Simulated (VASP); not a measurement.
Here is a VASP 6.6.1 calculation.

Contents of INCAR:

```
SYSTEM = HoAuF4
PREC     = Accurate       ! precision mode
ENCUT    = 600            ! plane-wave cutoff, eV
EDIFF    = 1E-6           ! SCF threshold, eV
ISMEAR   = 0              ! smearing method
SIGMA    = 0.1            ! smearing width, eV
LREAL    = .FALSE.        ! projectors in reciprocal space
LASPH    = .TRUE.         ! aspherical terms in the spheres
NELM     = 200            ! most SCF steps
ALGO     = Normal         ! electronic algorithm
ISIF     = 2              ! what is computed and relaxed
LWAVE    = .FALSE.        ! write WAVECAR
LCHARG   = .FALSE.        ! write CHGCAR
GGA      = PE             ! functional
NBANDS   = 33             ! bands
GGA_COMPAT= .FALSE.      
LMAXMIX  = 6              ! l up to which the mixer works
```

Contents of KPOINTS:

```
regular mesh
0
G
  4 4 4
  0 0 0
```

Contents of POSCAR:

```
HoAuF4
1.0
    4.3391081212      0.0000000000      0.0000000000
   -0.0270439749      4.3522574841      0.0000000000
   -2.1464119538     -1.2474582955      6.3088784480
Ho Au F
1 1 4
Direct
    0.5000000000      0.0000000000      0.0000000000
    0.5000000000      0.5000000000      0.5000000000
    0.0000000000      0.0000000000      0.0000000000
    0.5000000000      0.5000000000      0.0000000000
    0.3359151012      0.8698407596      0.6563856017
    0.6640848988      0.1301592404      0.3436143983
```

Potentials or basis: VASP PAW PBE potentials, release 64 (Ho_3, Au, F), 4f in core.

Command:

```sh
$ cat potpaw_PBE.64/Ho_3/POTCAR potpaw_PBE.64/Au/POTCAR potpaw_PBE.64/F/POTCAR > POTCAR
$ mpirun -np 1 vasp_std > vasp.out
```

**Question.** What does it give for the band gap on the k mesh?

**Answer.** 2.76 eV (least direct gap 3.06 eV).

**Question.** What does it give for the largest force?

**Answer.** 0.112 eV/Å.

**Question.** Predict the pressure.

**Answer.** 1.2 GPa.

Forces in eV/Å, atoms in the order of the input:
```
Ho   0.000  0.000  0.000
Au   0.000  0.000  0.000
F    0.000  0.000  0.000
F    0.000  0.000  0.000
F   -0.041  0.047 -0.093
F    0.041 -0.047  0.093
```

Caveat: spin-orbit coupling is left out, which moves the levels of the heavy elements; the 4f electrons are frozen in the core, so they carry no moment and show no levels. A k mesh can miss the band edges.

Time and hardware: the PBE single point behind this (6 atoms in its input) took 86 s on one MPI rank of Intel Xeon 6975P-C (Granite Rapids). The host was shared with other jobs.
